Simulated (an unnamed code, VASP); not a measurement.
**Two plane-wave programs on Be**

```
CELL_PARAMETERS angstrom
2.22880 0.00000 0.00000
1.11440 1.93020 0.00000
0.00000 0.00000 24.77383
ATOMIC_POSITIONS crystal
Be 0.66667 0.66667 0.31904
Be 0.00000 0.00000 0.39216
Be 0.66667 0.66667 0.46406
Be 0.00000 0.00000 0.53594
Be 0.66667 0.66667 0.60784
Be 0.00000 0.00000 0.68096
```

Alike in both runs: functional LDA; k mesh 17 × 17 × 1; no spin polarisation.

The unnamed code relaxed the structure, and its values are those at the end. VASP's run is a single point on that final structure, the one shown.

|  | VASP | unnamed code |
| --- | --- | --- |
| version | VASP 6.6.1 | unnamed code |
| potentials or method | VASP PAW LDA potentials, release 64 (Be) | plane-wave PAW, scalar-relativistic |
| plane-wave cutoff (eV) | 520 | 420 |
| occupations | methfessel-paxton of order 1, width 0.1 eV | cold, width 0.1 eV |
| valence electrons in the cell | 12 | 12 |

|  | VASP | unnamed code | unnamed code less VASP |
| --- | --- | --- | --- |
| rms of the force components (eV/Å) | 0.006 | 0.001 | -0.0049 |
| work function, face that differs most (eV) | 5.60 | 5.65 | +0.048 |

LDA's correlation is that of Perdew and Zunger in VASP and of Perdew and Wang (1992) in the unnamed code.

How long it took:

- unnamed code: 3.9 s of wall time on 4 threads of an Intel Xeon Platinum 8375C (Ice Lake), started by `dft run input.yaml --threads 4 --pin off --max-ram 10240MiB --backend cpu --events-out ev --progress --plain --runs-dir out`.

Each time is that of a single run on a host shared with other jobs, which can slow it. The unnamed code's time covers its whole relaxation, of 4 steps. The unnamed code was a development build.
